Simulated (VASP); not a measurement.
A run of VASP 6.6.1 is set up as follows.

File INCAR:

```
SYSTEM = WS2
ALGO = Normal
EDIFF = 1E-6
ENCUT = 500
GGA = PS
GGA_COMPAT = .FALSE.
ISIF = 2
ISMEAR = 0
IVDW = 12
LASPH = .TRUE.
LCHARG = .TRUE.
LDAU = .TRUE.
LDAUJ = 0 0
LDAUL = 2 -1
LDAUPRINT = 1
LDAUTYPE = 2
LDAUU = 6 0
LELF = .TRUE.
LMAXMIX = 4
LREAL = .FALSE.
LVHAR = .TRUE.
LWAVE = .FALSE.
NBANDS = 20
NELM = 200
PREC = Accurate
SIGMA = 0.05
```

File KPOINTS:

```
k-points
0
G
  12 12 2
  0 0 0
```

POSCAR

```
WS2
1.0
    3.1761078243      0.0000000000      0.0000000000
   -1.5880539122      2.7505900610      0.0000000000
    0.0000000000      0.0000000000     17.2203925926
W S
1 2
Direct
    0.3346225338      0.6692450676      0.0000000000
    0.6629703689      0.3259407377      0.9071511715
    0.6629703689      0.3259407377      0.0928488285
```

Potentials or basis: VASP PAW PBE potentials, release 64 (W_sv, S).

Command:

```console
$ cat potpaw_PBE.64/W_sv/POTCAR potpaw_PBE.64/S/POTCAR > POTCAR
$ mpirun -np 1 vasp_std > vasp.out
```

(1) Predict the dispersion energy per atom.

(2) What does it give for the largest force?

Results:

(1) -0.244 eV.

(2) 0.540 eV/Å.

Caveat: there is no dipole correction, which matters where the two faces differ; the PAW data sets were made with another functional, which shifts forces and pressure a little.

Cost: the PBEsol+D3(BJ)+U single point behind this (3 atoms in its input) took 7.8 min of wall time on one MPI rank of virtual AMD Turin. The host was shared with other jobs.
